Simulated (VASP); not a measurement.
A run of VASP 6.6.1 is set up as follows.

INCAR

```
PREC     = Accurate       # precision mode
ENCUT    = 400            # plane-wave cutoff, eV
EDIFF    = 1E-6           # SCF threshold, eV
ISMEAR   = 0              # smearing method
SIGMA    = 0.1            # smearing width, eV
LREAL    = F              # projectors in reciprocal space
LASPH    = T              # aspherical terms in the spheres
NELM     = 120            # most SCF steps
ALGO     = Normal         # electronic algorithm
ISIF     = 2              # what is computed and relaxed
LWAVE    = F              # write WAVECAR
LCHARG   = F              # write CHGCAR
LDIPOL   = T            
IDIPOL   = 3            
DIPOL    = 0.5 0.5 0.500
GGA      = PE             # functional
IVDW     = 12             # dispersion correction
NBANDS   = 15             # bands
GGA_COMPAT= F            
NELMDL   = -8
```

Contents of KPOINTS:

```
regular mesh
0
Gamma
  15 15 1
```

The input POSCAR:

```
SiTe2
1.0
    3.4467962586      0.0000000000      0.0000000000
   -1.7233981293      2.9850131216      0.0000000000
    0.0000000000      0.0000000000     32.0000000000
Si Te
1 2
Direct
    0.0000000000      0.0000000000      0.5000000000
    0.3333333333      0.6666666667      0.5602179699
    0.3333333333      0.6666666667      0.4397820301
```

Potentials or basis: VASP PAW PBE potentials, release 64 (Si, Te).

Command:

```sh
$ cat potpaw_PBE.64/Si/POTCAR potpaw_PBE.64/Te/POTCAR > POTCAR
$ mpirun -np 1 vasp_std > vasp.out
```

(1) Estimate the dispersion energy per atom.

(2) Estimate the largest force.

Results:

(1) -0.345 eV.

(2) 0.004 eV/Å.

Caveat: the cell differs from its parent crystal (biaxial strain -0.020, then relaxed in part).

Run time: the PBE+D3(BJ) single point behind this (3 atoms in its input) needed 2.6 min (wall time) on one MPI rank of Intel Xeon 8481C. The host was shared with other jobs, which can slow a run.
